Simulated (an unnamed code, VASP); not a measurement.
## One calculation of SiGeTe2S2, two programs

```
Si Ge Te S
1.0
     4.96021    0.00000    0.00000
     0.00000    4.96021    0.00000
     0.00000    0.00000    8.65144
Si Ge Te S
1 1 2 2
Cartesian
  2.4801 2.4801 4.3257
  0.0000 0.0000 4.3257
  0.0000 0.0000 7.3096
  0.0000 0.0000 1.3419
  0.0000 2.4801 4.3257
  2.4801 0.0000 4.3257
```

Alike in both runs: functional PBE; k mesh 8 × 8 × 6; occupations gaussian, width 0.1 eV; no spin polarisation.

The unnamed code relaxed the structure, and its values are those at the end. VASP's run is a single point on that final structure, the one shown.

|  | VASP | unnamed code |
| --- | --- | --- |
| version | VASP 6.6.1 | unnamed code |
| potentials or method | VASP PAW PBE potentials, release 64 (Si, Ge_d, Te, S) | scalar-relativistic, plane waves, PAW |
| plane-wave cutoff (eV) | 520 | 420 |
| valence electrons in the cell | 42 | 62 |

```tsv
	VASP	unnamed code	unnamed code less VASP
gap on the k mesh at the Fermi level (eV)	none	none	-
pressure (GPa)	0.0	0.0	+0.01
```

A gap of «none» marks a metal or a gap that the smearing closes. VASP's potentials hold 42 valence electrons a cell and the unnamed code's 62, so a difference there can come from the potentials and not from the codes.

Neither program's run includes spin-orbit coupling.

Cost of the runs:

|  | unnamed code | VASP |
| --- | --- | --- |
| wall time | 143 s | not given |
| run on | 1 thread | 1 core |
| processor | Arm Neoverse V1 | Intel Xeon Platinum 8488C (Sapphire Rapids) |
| launch command | `dft run input.yaml --threads 1 --pin off --max-ram 2560MiB --backend cpu --events-out ev --progress --plain --runs-dir out` | `mpirun -np 1 vasp_std > vasp.out` |

Each run was timed once on a shared host, so it is rough. The unnamed code's time covers its whole relaxation, of 5 steps. The unnamed code was a development build. These times show the scale of the cost.
